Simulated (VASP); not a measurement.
Set up this calculation in VASP 6.6.1, as the native input.

| Item | Value |
| --- | --- |
| Task | single point |
| Functional | r2SCAN |
| Potentials or basis | VASP PAW PBE potentials, release 64 (Rh_sv_GW) |
| Cutoff | 680 eV |
| k mesh | 22 × 22 × 22 |
| Occupations | gaussian, width 0.15 eV |
| Spin | no spin polarisation |
| Dipole correction | no |
| Further INCAR settings | ALGO = Normal; EDIFF = 1e-06; NBANDS = 14 |

The system is Rh.

```
Rh
1.0
     0.00000    1.99663    1.80647
     1.99663    0.00000    1.80647
     1.99663    1.99663    0.00000
Rh
1
Direct
  0.00000 0.00000 0.00000
```

This cell differs from its parent crystal: strain +0.050 along x and y, -0.050 along z.

The input as run:

POSCAR

```
Rh
1.0
    0.0000000000      1.9966275000      1.8064725000
    1.9966275000      0.0000000000      1.8064725000
    1.9966275000      1.9966275000      0.0000000000
Rh
1
Direct
    0.0000000000      0.0000000000      0.0000000000
```

INCAR.step1

```
SYSTEM = Rh
ALGO = Normal
EDIFF = 1E-5
ENCUT = 680
GGA = PE
GGA_COMPAT = .False.
ISMEAR = 0
LASPH = .True.
LCHARG = .False.
LREAL = .False.
LWAVE = .True.
NBANDS = 14
NELM = 120
PREC = Accurate
SIGMA = 0.15
```

INCAR.step2

```
SYSTEM = Rh
ALGO = Normal
EDIFF = 1E-6
ENCUT = 680
GGA_COMPAT = .False.
ISIF = 2
ISMEAR = 0
ISTART = 1
LASPH = .True.
LCHARG = .False.
LMIXTAU = .True.
LREAL = .False.
LWAVE = .False.
METAGGA = R2SCAN
NBANDS = 14
NELM = 120
PREC = Accurate
SIGMA = 0.15
```

KPOINTS

```
k-points
0
Gamma
  22 22 22
  0 0 0
```

Potentials or basis: VASP PAW PBE potentials, release 64 (Rh_sv_GW).

The run is started by

```sh
$ cat potpaw_PBE.64/Rh_sv_GW/POTCAR > POTCAR
$ cp INCAR.step1 INCAR
$ mpirun -np 1 vasp_std > vasp.out
$ cp INCAR.step2 INCAR
$ mpirun -np 1 vasp_std > vasp.out
```

Results of the run:

```json
{
 "Pressure": "-10.7 GPa",
 "Band gap on the k mesh": "zero (an odd number of electrons rules out a gap without spin polarisation)"
}
```

Caveat: the cell differs from its parent crystal (strain +0.050 along x and y, -0.050 along z); the stress differs along the axes, from -17 to 2 GPa; the PAW data sets were made with another functional, which shifts forces and pressure a little.

It took 6 min on 1 thread of Intel(R) Xeon(R) Platinum 8488C (Sapphire Rapids), with other jobs on the host, peak memory 0.43 GiB.
